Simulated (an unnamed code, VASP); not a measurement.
## CoSn: VASP beside the unnamed code

POSCAR

```
CoSn
1.0
    5.2421481741      0.0000000000      0.0000000000
   -2.6210740871      4.5398334892      0.0000000000
    0.0000000000      0.0000000000      4.1862718873
Co Sn
3 3
Direct
    0.0000000000      0.5000000000      0.0000000000
    0.5000000000      0.5000000000      0.0000000000
    0.5000000000      0.0000000000      0.0000000000
    0.6666666667      0.3333333333      0.5000000000
    0.3333333333      0.6666666667      0.5000000000
    0.0000000000      0.0000000000      0.0000000000
```

Contents of INCAR.step1:

```
SYSTEM = CoSn
PREC     = Accurate       ! precision mode
ENCUT    = 660            ! plane-wave cutoff, eV
ISMEAR   = 0              ! smearing method
SIGMA    = 0.05           ! smearing width, eV
LREAL    = .FALSE.        ! projectors in reciprocal space
LASPH    = .TRUE.         ! aspherical terms in the spheres
NELM     = 120            ! most SCF steps
NBANDS   = 44             ! bands
GGA      = PE             ! functional
ALGO     = Normal         ! electronic algorithm
EDIFF    = 1E-5           ! SCF threshold, eV
LWAVE    = .TRUE.         ! write WAVECAR
LCHARG   = .FALSE.        ! write CHGCAR
GGA_COMPAT= .FALSE.
```

INCAR.step2

```
SYSTEM = CoSn
PREC     = Accurate       ! precision mode
ENCUT    = 660            ! plane-wave cutoff, eV
EDIFF    = 1E-6           ! SCF threshold, eV
ISMEAR   = 0              ! smearing method
SIGMA    = 0.05           ! smearing width, eV
LREAL    = .FALSE.        ! projectors in reciprocal space
LASPH    = .TRUE.         ! aspherical terms in the spheres
NELM     = 120            ! most SCF steps
ALGO     = Normal         ! electronic algorithm
ISIF     = 2              ! what is computed and relaxed
LWAVE    = .FALSE.        ! write WAVECAR
LCHARG   = .FALSE.        ! write CHGCAR
METAGGA  = R2SCAN         ! meta-GGA
LMIXTAU  = .TRUE.       
NBANDS   = 44             ! bands
ISTART   = 1            
GGA_COMPAT= .FALSE.
```

File KPOINTS:

```
regular mesh
0
G
  10 10 10
  0 0 0
```

Input for the unnamed code:

```yaml
crystal:
  lattice:
    - [5.2421481855, 0.0, 0.0]
    - [-2.6210740927, 4.539833499, 0.0]
    - [0.0, 0.0, 4.1862718581]
  atoms:
    - { symbol: Co, position: [0.0, 0.5, 0.0] }
    - { symbol: Co, position: [0.5, 0.5, 0.0] }
    - { symbol: Co, position: [0.5, 0.0, 0.0] }
    - { symbol: Sn, position: [0.6666666667, 0.3333333333, 0.5] }
    - { symbol: Sn, position: [0.3333333333, 0.6666666667, 0.5] }
    - { symbol: Sn, position: [0.0, 0.0, 0.0] }
basis:
  ecutwfc: 500
  ecutrho_ratio: 4
kpoints:
  mp_grid: { grid: [10, 10, 10] }
hamiltonian:
  xc: r2scan
scf:
  occupations: { method: gaussian, width: 0.05 }
output:
  forces: true
  stress: true
  eigenvalues: true
```

Alike in both runs: task single point; functional r2SCAN; k mesh 10 × 10 × 10; occupations gaussian, width 0.05 eV; no spin polarisation.

```csv
,VASP,unnamed code
version,VASP 6.6.1,unnamed code
potentials or method,"VASP PAW PBE potentials, release 64 (Co, Sn_d)","scalar-relativistic, plane waves, PAW"
plane-wave cutoff (eV),660,500
valence electrons in the cell,69,93
```

|  | VASP | unnamed code | unnamed code less VASP |
| --- | --- | --- | --- |
| gap on the k mesh at the Fermi level (eV) | none | none | - |
| pressure (GPa) | 0.3 | 0.0 | -0.27 |

VASP's potentials were made for PBE, not for r2SCAN. A gap of «none» marks a metal or a gap that the smearing closes. VASP's potentials hold 69 valence electrons a cell and the unnamed code's 93, so a difference there can come from the potentials and not from the codes.

Time and hardware:

|  | VASP | unnamed code |
| --- | --- | --- |
| wall time | not given | 13 s |
| run on | 1 core | 4 threads |
| processor | virtual AMD Turin | Intel Xeon Platinum 8259CL (Skylake/Cascade Lake) |
| launch command | `mpirun -np 1 vasp_std > vasp.out` | `dft run input.yaml --threads 4 --pin off --max-ram 10240MiB --backend cpu --events-out ev --progress --plain --runs-dir out` |

Each run was timed once on a host shared with other jobs, which can slow it. A run may also have computed things that aren't shown. The unnamed code was a development build.
